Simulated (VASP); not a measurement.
**CoO: single point with PBE**

CoO:

```
Co O
1.0
     2.85630    0.00000    0.00000
    -1.42815    2.47363    0.00000
     0.00000    0.00000    2.78761
Co O
1 1
Cartesian
  0.0000 0.0000 0.0000
  1.4281 0.8245 1.3938
```

```
Program                : VASP 6.6.1
Task                   : single point
Functional             : PBE
Potentials or basis    : VASP PAW PBE potentials, release 64 (Co_sv, O)
Cutoff                 : 700 eV
k mesh                 : 11 × 11 × 10
Occupations            : fermi-dirac, width 0.05 eV
Spin                   : no spin polarisation
Dipole correction      : no
Further INCAR settings : ALGO = Normal; EDIFF = 1e-06; NBANDS = 18
```

The pressure is -20.0 GPa. The band gap on the k mesh is zero (an odd number of electrons rules out a gap without spin polarisation).

Stress tensor (GPa, compression positive):
```
-18.22   0.00   0.00
  0.00 -18.22   0.00
  0.00   0.00 -23.56
```

Levels at points of the mesh, in eV from the Fermi level:
```
           k point  band 8  band 9  band 10  band 11  band 12  band 13  band 14  band 15  band 16  band 17
(0.00, 0.00, 0.00)   -3.58   -2.56    -0.51    -0.51     0.19     0.19     0.98    14.85    16.58    16.58
(0.00, 0.00, 0.50)   -3.50   -1.27    -1.27    -0.43     0.13     0.13     6.88     7.08    21.65    21.74
```

It took 57 s on 1 thread of Intel(R) Xeon(R) Platinum 8375C CPU @ 2.90GHz (Ice Lake) (shared host), peak memory 0.18 GiB.

Caveat: the stress differs along the axes, from -24 to -18 GPa; an odd number of electrons without spin polarisation forces a metal; a magnetic or distorted state may lie lower; the run has no spin polarisation; semilocal functionals often make such compounds metallic where correlation or magnetic order opens a gap, which also shifts bond lengths. With open d or f shells a metallic result of PBE can be an artefact of self-interaction; +U or a hybrid may open a gap.
